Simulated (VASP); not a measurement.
# Ce (Fm-3m) in VASP: single point with LDA

Aim: the single point of Ce with LDA.

All numbers are computed with VASP 6.6.1; they aren't measurements. Logs are shortened: lines on timing, memory, paths and dates and some standing lists are left out, and cuts for length are marked.

## (1) The cell of the first run

The structure is cubic, space group Fm-3m (No. 225). The conventional cell has a = 5.161 Å, b = 5.161 Å, c = 5.161 Å, α = 90.00°, β = 90.00°, γ = 90.00°. Within 4.8 Å of Ce (site symmetry m-3m) lie 12 Ce at 3.65 Å.

## (2) Single point, LDA, collinear spin, ferromagnetic start

INCAR

```
ALGO = Normal ; EDIFF = 1E-6
ENCUT = 500 ; GGA_COMPAT = False
ISIF = 2 ; ISMEAR = -1
ISPIN = 2 ; LASPH = True
LCHARG = True ; LELF = True
LMAXMIX = 6 ; LORBIT = 11
LREAL = False ; LVHAR = True
LWAVE = False ; MAGMOM = 1
NBANDS = 16 ; NELM = 200
PREC = Accurate ; SIGMA = 0.1
```

KPOINTS

```
k-points
0
Gamma
  10 10 10
```

POSCAR

```
Ce
1.0
    0.0000000000      2.5806000000      2.5806000000
    2.5806000000      0.0000000000      2.5806000000
    2.5806000000      2.5806000000      0.0000000000
Ce
1
Direct
    0.0000000000      0.0000000000      0.0000000000
```

Potentials or basis: VASP PAW LDA potentials, release 64 (Ce).

Run with:

```console
> cat potpaw_LDA.64/Ce/POTCAR > POTCAR
> mpirun -np 1 vasp_std > vasp.out
```

OUTCAR:

```text
EDIFF = 1E-6
   ENCUT = 500
   ISIF = 2
   ISMEAR = -1
   ISPIN = 2
   LASPH = True
   LORBIT = 11
   LREAL = False
   NELM = 200
   PREC = Accurate

 ion  position               nearest neighbor table
   1  0.000  0.000  0.000-

  LATTYP: Found a face centered cubic cell.
 ALAT       =     5.1612000000

  Lattice vectors:

 A1 = (   0.0000000000,   2.5806000000,   2.5806000000)
 A2 = (   2.5806000000,   0.0000000000,   2.5806000000)
 A3 = (   2.5806000000,   2.5806000000,   0.0000000000)

Analysis of symmetry for initial positions (statically):
=====================================================================
 Subroutine PRICEL returns:
 Original cell was already a primitive cell.

 Routine SETGRP: Setting up the symmetry group for a
 face centered cubic supercell.

 Subroutine GETGRP returns: Found 48 space group operations
 (whereof 48 operations were pure point group operations)
 out of a pool of 48 trial point group operations.

The static configuration has the point symmetry O_h .

Analysis of symmetry for dynamics (positions and initial velocities):
=====================================================================
 Subroutine PRICEL returns:
 Original cell was already a primitive cell.

 Routine SETGRP: Setting up the symmetry group for a
 face centered cubic supercell.

 Subroutine GETGRP returns: Found 48 space group operations
 (whereof 48 operations were pure point group operations)
 out of a pool of 48 trial point group operations.

The dynamic configuration has the point symmetry O_h .

Analysis of structural, dynamic, and magnetic symmetry:
=====================================================================
 Subroutine PRICEL returns:
 Original cell was already a primitive cell.

 Routine SETGRP: Setting up the symmetry group for a
 face centered cubic supercell.

 Subroutine GETGRP returns: Found 48 space group operations
 (whereof 48 operations were pure point group operations)
 out of a pool of 48 trial point group operations.

The overall configuration has the point symmetry O_h .

 Subroutine INISYM returns: Found 48 space group operations
 (whereof 48 operations are pure point group operations),
 and found     1 'primitive' translations

----------------------------------------------------------------------------------------

                                     Primitive cell

  volume of cell :      34.3710

  direct lattice vectors                    reciprocal lattice vectors
     0.000000000  2.580600000  2.580600000    -0.193753391  0.193753391  0.193753391
     2.580600000  0.000000000  2.580600000     0.193753391 -0.193753391  0.193753391
     2.580600000  2.580600000  0.000000000     0.193753391  0.193753391 -0.193753391

  length of vectors
     3.649519519  3.649519519  3.649519519     0.335590717  0.335590717  0.335590717

  position of ions in fractional coordinates (direct lattice)
     0.000000000  0.000000000  0.000000000

  ion indices of the primitive-cell ions
   primitive index   ion index
                 1           1

----------------------------------------------------------------------------------------

 KPOINTS: k-points

Automatic generation of k-mesh.
 Grid dimensions read from file:
 generate k-points for:   10   10   10

 Generating k-lattice:

  Cartesian coordinates                     Fractional coordinates (reciprocal lattice)
    -0.019375339  0.019375339  0.019375339     0.100000000  0.000000000  0.000000000
     0.019375339 -0.019375339  0.019375339     0.000000000  0.100000000  0.000000000
     0.019375339  0.019375339 -0.019375339     0.000000000  0.000000000  0.100000000

  Length of vectors
     0.033559072  0.033559072  0.033559072

  Shift w.r.t. Gamma in fractional coordinates (k-lattice)
     0.000000000  0.000000000  0.000000000

 Subroutine IBZKPT returns following result:
 ===========================================

 Found     47 irreducible k-points:

 Following reciprocal coordinates:
            Coordinates               Weight
  0.000000  0.000000  0.000000      1.000000
  0.100000  0.000000  0.000000      8.000000
  0.200000  0.000000  0.000000      8.000000
  0.300000  0.000000  0.000000      8.000000
  0.400000  0.000000  0.000000      8.000000
  0.500000  0.000000  0.000000      4.000000
[... 16 lines left out ...]
  0.300000  0.300000  0.000000      6.000000
  0.400000  0.300000  0.000000     24.000000
 [... further k-points ...]
   k-points           NKPTS =     47   k-points in BZ     NKDIM =     47   number of bands    NBANDS=     16
   number of dos      NEDOS =    301   number of ions     NIONS =      1
   total plane-waves  NPLWV =  21952
   dimension x,y,z NGX =    28 NGY =   28 NGZ =   28
   dimension x,y,z NGXF=    56 NGYF=   56 NGZF=   56
   ions per type =               1
   NGX,Y,Z   is equivalent  to a cutoff of  12.75, 12.75, 12.75 a.u.
   NGXF,Y,Z  is equivalent  to a cutoff of  25.51, 25.51, 25.51 a.u.
 SYSTEM =  unknown system
   PREC   = accura    normal or accurate (medium, high low for compatibility)
   ISTART =      0    job   : 0-new  1-cont  2-samecut
   ICHARG =      2    charge: 1-file 2-atom 10-const
   ISPIN  =      2    spin polarized calculation?
   LNONCOLLINEAR =      F non collinear calculations
   LSORBIT =      F    spin-orbit coupling
   LASPH  =      T    aspherical Exc in radial PAW
   ENCUT  =  500.0 eV  36.75 Ry    6.06 a.u.   6.65  6.65  6.65*2*pi/ulx,y,z
   NELM   =    200;   NELMIN=  2; NELMDL= -5     # of ELM steps
   EDIFF  = 0.1E-05   stopping-criterion for ELM
   LREAL  =      F    real-space projection
   EDIFFG = 0.1E-04   stopping-criterion for IOM
   NSW    =      0    number of steps for IOM
   IBRION =     -1    ionic relax: 0-MD 1-quasi-New 2-CG
   NFREE  =      0    steps in history (QN), initial steepest desc. (CG)
   ISIF   =      2    stress and relaxation
   ISYM   =      2    0-nonsym 1-usesym 2-fastsym
   POTIM  = 0.5000    time-step for ionic-motion
   TEBEG  =    0.0;   TEEND  =   0.0 temperature during run
   PSTRESS=    0.0 pullay stress
   NELECT =      12.0000    total number of electrons
   NUPDOWN=      -1.0000    fix difference up-down
   EMIN   =  10.00;   EMAX   =-10.00  energy-range for DOS
   EFERMI =   0.00;   METHOD = LEGACY
   ISMEAR =    -1;   SIGMA  =   0.10  broadening in eV -4-tet -1-fermi 0-gaus
   EFERMI_NEDOS =   21; number of points for ismear=-14 and -15
   IALGO  =     38    algorithm
   IMIX   =      4    mixing-type and parameters
     AMIX     =   0.40;   BMIX     =  1.00
     AMIX_MAG =   1.60;   BMIX_MAG =  1.00
  volume/ion in A,a.u.               =      34.37       231.95
  Fermi-wavevector in a.u.,A,eV,Ry     =   1.152757  2.178395 18.080094  1.328849
  Thomas-Fermi vector in A             =   2.289406
   LORBIT       =     11    0 simple, 1 ext, 2 COOP (PROOUT), +10 PAW based schemes
   GGA     = CA    functional components
   LHFCALC =     F    Hartree Fock is set to
   AEXX    =    0.0000 exact exchange contribution
   IVDW    =     0    specifies the selected vdW correction
   LEPSILON=     F    determine dielectric tensor
   LRPA    =     F    only Hartree local field effects (RPA)
 spin polarized calculation
  energy-cutoff  :      500.00
  volume of cell :       34.37
 maximum number of plane-waves:       893
   NGX = 13   NGY = 13   NGZ = 13

 number of electron      12.0000000 magnetization       0.5835140

 Free energy of the ion-electron system (eV)
  ---------------------------------------------------
  ext. energy  EPLUGINS =         0.00000000
  ---------------------------------------------------
  free energy    TOTEN  =        -6.49457968 eV

  energy without entropy =       -6.30357220  energy(sigma->0) =       -6.39907594

 E-fermi :   6.5514     XC(G=0): -10.2726

 val. band max:        6.5506437005   @ k =  -0.4000   0.4000   0.2000
 cond. band min:       6.5645563156   @ k =   0.3000   0.0000   0.0000
 fundamental gap:      0.0139126151
 Fermi energy:         6.5514156863

 spin component 1

 k-point     1 :       0.0000    0.0000    0.0000
  band No.  band energies     occupation
      1     -27.9910      1.00000
      2     -10.0414      1.00000
      3     -10.0414      1.00000
      4     -10.0414      1.00000
      5       3.2403      1.00000
      6       6.4558      0.72233
[... 8 lines left out ...]
     15       8.1318      0.00000
     16      10.6512      0.00000

 k-point     2 :       0.1000    0.0000    0.0000
  band No.  band energies     occupation
      1     -27.9718      1.00000
      2     -10.1985      1.00000
      3     -10.0597      1.00000
      4     -10.0597      1.00000
      5       3.5514      1.00000
      6       6.4032      0.81486
[... 8 lines left out ...]
     15       8.3479      0.00000
     16      10.5312      0.00000
[... 387 lines left out ...]
      5       5.1349      1.00000
      6       5.6451      0.99988
[... 8 lines left out ...]
     15      10.7078      0.00000
     16      10.7078      0.00000

 k-point    24 :       0.4000    0.3000    0.0000
  band No.  band energies     occupation
      1     -27.7727      1.00000
      2     -11.1616      1.00000
      3     -10.4953      1.00000
      4     -10.4440      1.00000
      5       5.1118      1.00000
      6       5.5925      0.99993
[... 8 lines left out ...]
     15      10.8834      0.00000
     16      12.0069      0.00000

 [... further k-points ...]

 spin component 2

 k-point     1 :       0.0000    0.0000    0.0000
  band No.  band energies     occupation
      1     -27.7697      1.00000
      2      -9.8514      1.00000
      3      -9.8514      1.00000
      4      -9.8514      1.00000
      5       3.3482      1.00000
      6       6.7474      0.12344
[... 8 lines left out ...]
     15       8.2507      0.00000
     16      10.7771      0.00000

 k-point     2 :       0.1000    0.0000    0.0000
  band No.  band energies     occupation
      1     -27.7503      1.00000
      2     -10.0105      1.00000
      3      -9.8700      1.00000
      4      -9.8700      1.00000
      5       3.6604      1.00000
      6       6.6782      0.21960
[... 8 lines left out ...]
     15       8.4793      0.00000
     16      10.6591      0.00000
[... 387 lines left out ...]
      5       5.2423      1.00000
      6       5.7860      0.99953
[... 8 lines left out ...]
     15      10.8472      0.00000
     16      10.8472      0.00000

 k-point    24 :       0.4000    0.3000    0.0000
  band No.  band energies     occupation
      1     -27.5486      1.00000
      2     -10.9835      1.00000
      3     -10.3102      1.00000
      4     -10.2583      1.00000
      5       5.2184      1.00000
      6       5.7232      0.99975
[... 8 lines left out ...]
     15      11.0203      0.00000
     16      12.1442      0.00000

 [... further k-points ...]

------------------------ aborting loop because EDIFF is reached ----------------------------------------

  FORCE on cell =-STRESS in cart. coord.  units (eV):
  Direction    XX          YY          ZZ          XY          YZ          ZX
  --------------------------------------------------------------------------------------
  -------------------------------------------------------------------------------------
  Total       -1.8648614     -1.8648614     -1.8648614     -0.0000000      0.0000000      0.0000000
  in kB      -86.9290751    -86.9290751    -86.9290751     -0.0000000      0.0000000      0.0000000
  external PRESSURE =     -86.9290751 kB  Pullay stress =       0.0000000 kB

 VOLUME and BASIS-vectors are now :
 -----------------------------------------------------------------------------
  energy-cutoff  :      500.00
  volume of cell :       34.37
      direct lattice vectors                 reciprocal lattice vectors
     0.000000000  2.580600000  2.580600000    -0.193753391  0.193753391  0.193753391
     2.580600000  0.000000000  2.580600000     0.193753391 -0.193753391  0.193753391
     2.580600000  2.580600000  0.000000000     0.193753391  0.193753391 -0.193753391

 POSITION                                       TOTAL-FORCE (eV/Angst)
 -----------------------------------------------------------------------------------
      0.00000      0.00000      0.00000        -0.000000     -0.000000     -0.000000
 -----------------------------------------------------------------------------------
    total drift:                                0.000000      0.000000      0.000000

  FREE ENERGIE OF THE ION-ELECTRON SYSTEM (eV)
  ---------------------------------------------------
  free  energy   TOTEN  =        -6.4945796796 eV

  energy  without entropy=       -6.3035721974  energy(sigma->0) =       -6.39907594

 total charge

# of ion       s       p       d       f       tot
--------------------------------------------------
    1        2.091   5.597   0.946   1.045   9.679

 magnetization (x)

# of ion       s       p       d       f       tot
--------------------------------------------------
    1        0.002   0.003   0.030   0.474   0.509
```

Wall time 68 s (1 thread of Intel Xeon (Emerald Rapids), shared host); peak memory 0.19 GiB.

What came out:

| Property | Result |
| --- | --- |
| Free energy | -6.4946 eV |
| Pressure | -8.7 GPa |
| Net moment | 0.58 μB per cell |
| Site moments | Ce +0.51 μB |
| Valence electrons inside the program's atomic spheres | Ce 9.68 |

Caveat: the magnetic or orbital state may not be the lowest; the cell stands under tension; spin-orbit coupling is left out, which moves the levels of the heavy elements; semilocal functionals describe open f shells poorly, which spoils levels, moments and volumes. The state reached can hang on the start; a lower one may exist.
